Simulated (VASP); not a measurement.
# Si4BN3 (P-3m1) in VASP: single point with PBE

Aim: the single point of Si4BN3 with PBE.

Program: VASP 6.6.1. These are calculated values, not measurements. Logs are shortened: lines on timing, memory, paths and dates and some standing lists are left out, and cuts for length are marked.

## Step 1: The cell of the first run

Symmetry: P-3m1, No. 164, trigonal system. Conventional cell: a = 2.849 Å, b = 2.849 Å, c = 11.560 Å, α = 90.00°, β = 90.00°, γ = 120.00°. Within 3.0 Å of Si (site symmetry 3m) lie 3 B at 2.04 Å and 3 N at 2.77 Å and 9 Si at 2.85 to 2.93 Å. Within 2.5 Å of Si (site symmetry 3m) lie 6 N at 1.87 to 2.19 Å. B (site symmetry -3m) has 6 Si at 2.04 Å within 2.7 Å. Within 2.9 Å of N (site symmetry -3m) lie 6 Si at 2.19 Å and 8 N at 2.33 to 2.85 Å. N (site symmetry 3m) has 3 Si at 1.87 Å and 1 N at 2.33 Å within 2.5 Å.

The cell was generated, and may not be a known phase.

## Step 2: Single point, PBE

INCAR reads:

```
SYSTEM = Si4BN3
ALGO     = Normal         ! electronic algorithm
EDIFF    = 1E-6           ! SCF threshold, eV
ENCUT    = 600            ! plane-wave cutoff, eV
GGA      = PE             ! functional
GGA_COMPAT= .False.      
ISIF     = 2              ! what is computed and relaxed
ISMEAR   = 0              ! smearing method
LASPH    = .True.         ! aspherical terms in the spheres
LCHARG   = .False.        ! write CHGCAR
LREAL    = .False.        ! projectors in reciprocal space
LWAVE    = .False.        ! write WAVECAR
NBANDS   = 27             ! bands
NELM     = 120            ! most SCF steps
PREC     = Accurate       ! precision mode
SIGMA    = 0.2            ! smearing width, eV
```

KPOINTS reads:

```
k-points
0
Gamma
  6 6 2
  0 0 0
```

POSCAR reads:

```
Si4BN3
1.0
    2.8493863535      0.0000000000      0.0000000000
   -1.4246931768      2.4676409674      0.0000000000
    0.0000000000      0.0000000000     11.5603091461
Si B N
4 1 3
Direct
    0.3333333333      0.6666666667      0.8949316839
    0.3333333333      0.6666666667      0.3751677843
    0.6666666667      0.3333333333      0.1050683161
    0.6666666667      0.3333333333      0.6248322157
    0.0000000000      0.0000000000      0.0000000000
    0.0000000000      0.0000000000      0.5000000000
    0.0000000000      0.0000000000      0.2981983407
    0.0000000000      0.0000000000      0.7018016593
```

Potentials or basis: VASP PAW PBE potentials, release 64 (Si, B, N).

Run with:

```console
cat potpaw_PBE.64/Si/POTCAR potpaw_PBE.64/B/POTCAR potpaw_PBE.64/N/POTCAR > POTCAR
mpirun -np 1 vasp_std > vasp.out
```

OUTCAR:

```text
SYSTEM = Si4BN3
   EDIFF = 1E-6
   ENCUT = 600
   GGA = PE
   ISIF = 2
   ISMEAR = 0
   LASPH = .True.
   LREAL = .False.
   NELM = 120
   PREC = Accurate

 ion  position               nearest neighbor table
   1  0.333  0.667  0.895-   5 2.04   5 2.04   5 2.04   3 2.93   3 2.93   3 2.93
   2  0.333  0.667  0.375-   7 1.87   7 1.87   7 1.87   6 2.19   6 2.19   6 2.19
   3  0.667  0.333  0.105-   5 2.04   5 2.04   5 2.04   1 2.93   1 2.93   1 2.93
   4  0.667  0.333  0.625-   8 1.87   8 1.87   8 1.87   6 2.19   6 2.19   6 2.19
   5  0.000  0.000  0.000-   1 2.04   3 2.04   3 2.04   1 2.04   3 2.04   1 2.04
   6  0.000  0.000  0.500-   2 2.19   4 2.19   4 2.19   2 2.19   4 2.19   2 2.19
   7  0.000  0.000  0.298-   2 1.87   2 1.87   2 1.87
   8  0.000  0.000  0.702-   4 1.87   4 1.87   4 1.87

  LATTYP: Found a hexagonal cell.
 ALAT       =     2.8493863535
 C/A-ratio  =     4.0571223807

  Lattice vectors:

 A1 = (   2.8493863535,   0.0000000000,   0.0000000000)
 A2 = (  -1.4246931768,   2.4676409674,   0.0000000000)
 A3 = (   0.0000000000,   0.0000000000,  11.5603091461)

Analysis of symmetry for initial positions (statically):
=====================================================================
 Subroutine PRICEL returns:
 Original cell was already a primitive cell.

 Routine SETGRP: Setting up the symmetry group for a
 hexagonal supercell.

 Subroutine GETGRP returns: Found 12 space group operations
 (whereof 12 operations were pure point group operations)
 out of a pool of 24 trial point group operations.

The static configuration has the point symmetry D_3d.

Analysis of symmetry for dynamics (positions and initial velocities):
=====================================================================
 Subroutine PRICEL returns:
 Original cell was already a primitive cell.

 Routine SETGRP: Setting up the symmetry group for a
 hexagonal supercell.

 Subroutine GETGRP returns: Found 12 space group operations
 (whereof 12 operations were pure point group operations)
 out of a pool of 24 trial point group operations.

The dynamic configuration has the point symmetry D_3d.

 Subroutine INISYM returns: Found 12 space group operations
 (whereof 12 operations are pure point group operations),
 and found     1 'primitive' translations

----------------------------------------------------------------------------------------

                                     Primitive cell

  volume of cell :      81.2836

  direct lattice vectors                    reciprocal lattice vectors
     2.849386353  0.000000000  0.000000000     0.350952758  0.202622669  0.000000000
    -1.424693177  2.467640967  0.000000000     0.000000000  0.405245339  0.000000000
     0.000000000  0.000000000 11.560309146     0.000000000  0.000000000  0.086502877

  length of vectors
     2.849386353  2.849386354 11.560309146     0.405245339  0.405245339  0.086502877

  position of ions in fractional coordinates (direct lattice)
     0.333333333  0.666666667  0.894931684
     0.333333333  0.666666667  0.375167784
     0.666666667  0.333333333  0.105068316
     0.666666667  0.333333333  0.624832216
     0.000000000  0.000000000  0.000000000
     0.000000000  0.000000000  0.500000000
     0.000000000  0.000000000  0.298198341
     0.000000000  0.000000000  0.701801659

  ion indices of the primitive-cell ions
   primitive index   ion index
                 1           1
                 2           2
                 3           3
                 4           4
                 5           5
                 6           6
                 7           7
                 8           8

----------------------------------------------------------------------------------------

 KPOINTS: k-points

Automatic generation of k-mesh.
 Grid dimensions read from file:
 generate k-points for:    6    6    2

 Generating k-lattice:

  Cartesian coordinates                     Fractional coordinates (reciprocal lattice)
     0.058492126  0.033770445  0.000000000     0.166666667  0.000000000  0.000000000
     0.000000000  0.067540890  0.000000000     0.000000000  0.166666667  0.000000000
     0.000000000  0.000000000  0.043251438     0.000000000  0.000000000  0.500000000

  Length of vectors
     0.067540890  0.067540890  0.043251438

  Shift w.r.t. Gamma in fractional coordinates (k-lattice)
     0.000000000  0.000000000  0.000000000

 Subroutine IBZKPT returns following result:
 ===========================================

 Found     14 irreducible k-points:

 Following reciprocal coordinates:
            Coordinates               Weight
  0.000000  0.000000  0.000000      1.000000
  0.166667  0.000000  0.000000      6.000000
  0.333333  0.000000  0.000000      6.000000
  0.500000  0.000000  0.000000      3.000000
  0.166667  0.166667  0.000000      6.000000
  0.333333  0.166667  0.000000     12.000000
  0.333333  0.333333  0.000000      2.000000
  0.000000  0.000000  0.500000      1.000000
  0.166667  0.000000  0.500000      6.000000
  0.333333  0.000000  0.500000      6.000000
  0.500000  0.000000  0.500000      3.000000
  0.166667  0.166667  0.500000      6.000000
  0.333333  0.166667  0.500000     12.000000
  0.333333  0.333333  0.500000      2.000000
   k-points           NKPTS =     14   k-points in BZ     NKDIM =     14   number of bands    NBANDS=     27
   number of dos      NEDOS =    301   number of ions     NIONS =      8
   total plane-waves  NPLWV =  55296
   dimension x,y,z NGX =    24 NGY =   24 NGZ =   96
   dimension x,y,z NGXF=    48 NGYF=   48 NGZF=  192
   ions per type =               4   1   3
   NGX,Y,Z   is equivalent  to a cutoff of  14.00, 14.00, 13.81 a.u.
   NGXF,Y,Z  is equivalent  to a cutoff of  28.01, 28.01, 27.61 a.u.
 SYSTEM =  Si4BN3
   PREC   = accura    normal or accurate (medium, high low for compatibility)
   ISTART =      0    job   : 0-new  1-cont  2-samecut
   ICHARG =      2    charge: 1-file 2-atom 10-const
   ISPIN  =      1    spin polarized calculation?
   LNONCOLLINEAR =      F non collinear calculations
   LSORBIT =      F    spin-orbit coupling
   LASPH  =      T    aspherical Exc in radial PAW
   ENCUT  =  600.0 eV  44.10 Ry    6.64 a.u.   5.69  5.69 23.09*2*pi/ulx,y,z
   NELM   =    120;   NELMIN=  2; NELMDL= -5     # of ELM steps
   EDIFF  = 0.1E-05   stopping-criterion for ELM
   LREAL  =      F    real-space projection
   EDIFFG = 0.1E-04   stopping-criterion for IOM
   NSW    =      0    number of steps for IOM
   IBRION =     -1    ionic relax: 0-MD 1-quasi-New 2-CG
   NFREE  =      0    steps in history (QN), initial steepest desc. (CG)
   ISIF   =      2    stress and relaxation
   ISYM   =      2    0-nonsym 1-usesym 2-fastsym
   POTIM  = 0.5000    time-step for ionic-motion
   TEBEG  =    0.0;   TEEND  =   0.0 temperature during run
   PSTRESS=    0.0 pullay stress
   NELECT =      34.0000    total number of electrons
   NUPDOWN=      -1.0000    fix difference up-down
   EMIN   =  10.00;   EMAX   =-10.00  energy-range for DOS
   EFERMI =   0.00;   METHOD = LEGACY
   ISMEAR =     0;   SIGMA  =   0.20  broadening in eV -4-tet -1-fermi 0-gaus
   EFERMI_NEDOS =   21; number of points for ismear=-14 and -15
   IALGO  =     38    algorithm
   IMIX   =      4    mixing-type and parameters
     AMIX     =   0.40;   BMIX     =  1.00
     AMIX_MAG =   1.60;   BMIX_MAG =  1.00
  volume/ion in A,a.u.               =      10.16        68.57
  Fermi-wavevector in a.u.,A,eV,Ry     =   1.224335  2.313657 20.395077  1.498996
  Thomas-Fermi vector in A             =   2.359413
   LORBIT       =      0    0 simple, 1 ext, 2 COOP (PROOUT), +10 PAW based schemes
   GGA     = PE    functional components
   LHFCALC =     F    Hartree Fock is set to
   AEXX    =    0.0000 exact exchange contribution
   IVDW    =     0    specifies the selected vdW correction
   LEPSILON=     F    determine dielectric tensor
   LRPA    =     F    only Hartree local field effects (RPA)
 non-spin polarized calculation
 Gauss-broadening in eV      SIGMA  =   0.20
  energy-cutoff  :      600.00
  volume of cell :       81.28
 maximum number of plane-waves:      2730
 NGX is ok and might be reduce to    24

 number of electron      33.9999996 magnetization

 Free energy of the ion-electron system (eV)
  ---------------------------------------------------
  ext. energy  EPLUGINS =         0.00000000
  ---------------------------------------------------
  free energy    TOTEN  =       -49.72575545 eV

  energy without entropy =      -49.68466072  energy(sigma->0) =      -49.70520809

 E-fermi :   9.3191     XC(G=0): -11.6400

 val. band max:        9.2812371160   @ k =   0.5000   0.0000   0.0000
 cond. band min:       9.3920940841   @ k =   0.3333   0.1667   0.0000
 fundamental gap:      0.1108569681
 Fermi energy:         9.3190888081

 k-point     1 :       0.0000    0.0000    0.0000
  band No.  band energies     occupation
      1      -9.9305      2.00000
      2      -8.9741      2.00000
      3      -6.3471      2.00000
      4      -5.3869      2.00000
      5      -1.7344      2.00000
      6       0.9800      2.00000
[... 19 lines left out ...]
     26      17.5282      0.00000
     27      17.7246      0.00000

 k-point     2 :       0.1667    0.0000    0.0000
  band No.  band energies     occupation
      1      -9.4436      2.00000
      2      -8.5110      2.00000
      3      -5.9150      2.00000
      4      -4.8081      2.00000
      5      -1.1120      2.00000
      6       1.4326      2.00000
[... 352 lines left out ...]
 k-point    14 :       0.3333    0.3333    0.5000
  band No.  band energies     occupation
      1      -6.7304      2.00000
      2      -6.0131      2.00000
      3      -3.7575      2.00000
      4       0.2770      2.00000
      5       0.2770      2.00000
      6       1.3550      2.00000
[... 19 lines left out ...]
     26      17.5596      0.00000
     27      17.5893      0.00000

------------------------ aborting loop because EDIFF is reached ----------------------------------------

  FORCE on cell =-STRESS in cart. coord.  units (eV):
  Direction    XX          YY          ZZ          XY          YZ          ZX
  --------------------------------------------------------------------------------------
  -------------------------------------------------------------------------------------
  Total       -0.0654709     -0.0654709     -0.0304332      0.0000000     -0.0000000     -0.0000000
  in kB       -1.2904953     -1.2904953     -0.5998679      0.0000000     -0.0000000     -0.0000000
  external PRESSURE =      -1.0602862 kB  Pullay stress =       0.0000000 kB

 VOLUME and BASIS-vectors are now :
 -----------------------------------------------------------------------------
  energy-cutoff  :      600.00
  volume of cell :       81.28
      direct lattice vectors                 reciprocal lattice vectors
     2.849386353  0.000000000  0.000000000     0.350952758  0.202622669  0.000000000
    -1.424693177  2.467640967  0.000000000     0.000000000  0.405245339  0.000000000
     0.000000000  0.000000000 11.560309146     0.000000000  0.000000000  0.086502877

 POSITION                                       TOTAL-FORCE (eV/Angst)
 -----------------------------------------------------------------------------------
     -0.00000      1.64509     10.34569         0.000000      0.000000      0.033756
     -0.00000      1.64509      4.33706        -0.000000      0.000000     -0.009881
      1.42469      0.82255      1.21462        -0.000000     -0.000000     -0.033756
      1.42469      0.82255      7.22325         0.000000      0.000000      0.009881
      0.00000      0.00000      0.00000         0.000000      0.000000      0.000000
      0.00000      0.00000      5.78015         0.000000      0.000000      0.000000
      0.00000      0.00000      3.44727        -0.000000     -0.000000      0.002441
      0.00000      0.00000      8.11304         0.000000     -0.000000     -0.002441
 -----------------------------------------------------------------------------------
    total drift:                                0.000000      0.000000      0.000000

  FREE ENERGIE OF THE ION-ELECTRON SYSTEM (eV)
  ---------------------------------------------------
  free  energy   TOTEN  =       -49.7257554510 eV

  energy  without entropy=      -49.6846607230  energy(sigma->0) =      -49.70520809
```

It took 40 s on 1 thread of Intel Xeon 8481C, shared host; peak memory 0.22 GiB.

What came out:

```yaml
Free_energy: -49.7258 eV
Pressure: -0.1 GPa
Largest_force: 0.034 eV/Å
Band_gap_on_the_k_mesh: zero (bands 17 and 18 overlap by 3.17 eV)
```

Forces on the atoms (eV/Å):
```
Si   0.000  0.000  0.034
Si   0.000  0.000 -0.010
Si   0.000  0.000 -0.034
Si   0.000  0.000  0.010
B    0.000  0.000  0.000
N    0.000  0.000  0.000
N    0.000  0.000  0.002
N    0.000  0.000 -0.002
```

Caveat: the k points lie up to 0.42 Å⁻¹ apart, too coarse for converged energies and pressures of a metal.

The gap in the log of VASP goes by the Fermi energy; the results here count the filled bands.